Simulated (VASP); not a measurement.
A run of VASP 6.6.1 is set up as follows.

INCAR

```
SYSTEM = Al16GeN15
PREC = Accurate
ENCUT = 520
EDIFF = 1E-6
ISMEAR = -1
SIGMA = 0.01
LREAL = Auto
LASPH = .TRUE.
NELM = 120
ALGO = Normal
ISIF = 2
LWAVE = .FALSE.
LCHARG = .FALSE.
GGA = PE
NELECT = 138.0
NBANDS = 90
GGA_COMPAT = .FALSE.
```

File KPOINTS:

```
regular mesh
0
G
  1 1 1
  0 0 0
```

POSCAR

```
Al16GeN15
1.0
    6.2595139128      0.0000000578      0.0000000000
   -3.1297570064      5.4208980350      0.0000000000
    0.0000000000      0.0000000000     10.0348065929
Al N Ge
16 15 1
Direct
    0.3361064194      0.1634771379      0.2534069917
    0.1669018518      0.3319268880      0.4989475449
    0.3303419167      0.1683002555      0.7563481104
    0.1665412071      0.3323610404      1.0081358165
    0.3364181921      0.6706649510      0.2529684901
    0.1964545459      0.8483644762      0.5149832142
    0.3302134020      0.6597951824      0.7563503889
    0.1706996230      0.8344584557      0.9927765103
    0.8285430568      0.1629806117      0.2528576307
    0.6503636140      0.3021277427      0.5148908293
    0.8389049984      0.1686107085      0.7564294896
    0.6642326347      0.3281474794      0.9928762559
    0.8340160000      0.6656885400      0.2120740236
    0.6492591976      0.8496994379      0.5153088863
    0.8327508133      0.6659441714      0.7395493725
    0.6637773510      0.8351335382      0.9931852059
    0.3329804094      0.1658165543      0.4432271281
    0.1679284550      0.3313033838      0.1963708073
    0.3284110195      0.1702908174      0.9413366087
    0.1674072621      0.3309974457      0.6906177660
    0.3320948421      0.6702891455      0.4433242857
    0.1804535884      0.8371974291      0.1774913369
    0.3277421501      0.6588615878      0.9412519252
    0.1789959662      0.8370353683      0.7040180333
    0.8286331435      0.1666244585      0.4431975826
    0.6620866261      0.3190628811      0.1774900986
    0.8399221288      0.1712059677      0.9413457264
    0.6615327828      0.3195257621      0.7039916204
    0.6620040374      0.8369441835      0.1781591566
    0.8313689761      0.6674135028      0.9374717713
    0.6616698268      0.8371349415      0.7036703048
    0.8308856114      0.6677247177      0.4312121017
```

Potentials or basis: VASP PAW PBE potentials, release 64 (Al, N, Ge_d).

Launch:

```sh
$ cat potpaw_PBE.64/Al/POTCAR potpaw_PBE.64/N/POTCAR potpaw_PBE.64/Ge_d/POTCAR > POTCAR
$ mpirun -np 1 vasp_gam > vasp.out
```

Q: What does it give for the largest force?

A: 1.162 eV/Å.

Forces on the atoms (eV/Å):
```
Al   0.158 -0.107 -0.729
Al  -0.282  0.161 -0.359
Al   0.275 -0.162 -0.338
Al  -0.107  0.061 -0.648
Al   0.056 -0.008 -0.594
Al   0.004  0.096 -0.489
Al   0.124  0.117 -0.373
Al  -0.005  0.154 -0.379
Al   0.036 -0.064 -0.590
Al  -0.073 -0.047 -0.477
Al  -0.039 -0.178 -0.374
Al  -0.133 -0.067 -0.391
Al   0.158 -0.106 -0.367
Al  -0.172  0.090 -0.556
Al   0.163 -0.097 -0.370
Al  -0.214  0.119 -0.388
N    0.806 -0.471  0.692
N   -0.142  0.078  1.007
N    0.083 -0.044  0.381
N   -0.143  0.102  0.048
N    0.187  0.479  0.654
N   -0.274  0.056  0.390
N    0.200 -0.163  0.395
N   -0.242  0.092  0.455
N   -0.326 -0.388  0.649
N   -0.174  0.207  0.397
N    0.245 -0.093  0.393
N   -0.204  0.181  0.449
N   -0.081  0.069  0.284
N    0.208 -0.117  0.473
N   -0.140  0.080  0.549
Ge   0.049 -0.031  0.203
```

Caveat: the k points lie up to 1.16 Å⁻¹ apart, too coarse for converged energies, forces and pressures; the cell carries a net charge on a neutralising background, which shifts energy and pressure.

Run time: the PBE single point behind this (32 atoms in its input) took 44 s on one MPI rank of Intel Xeon 8481C. The host was shared with other jobs.
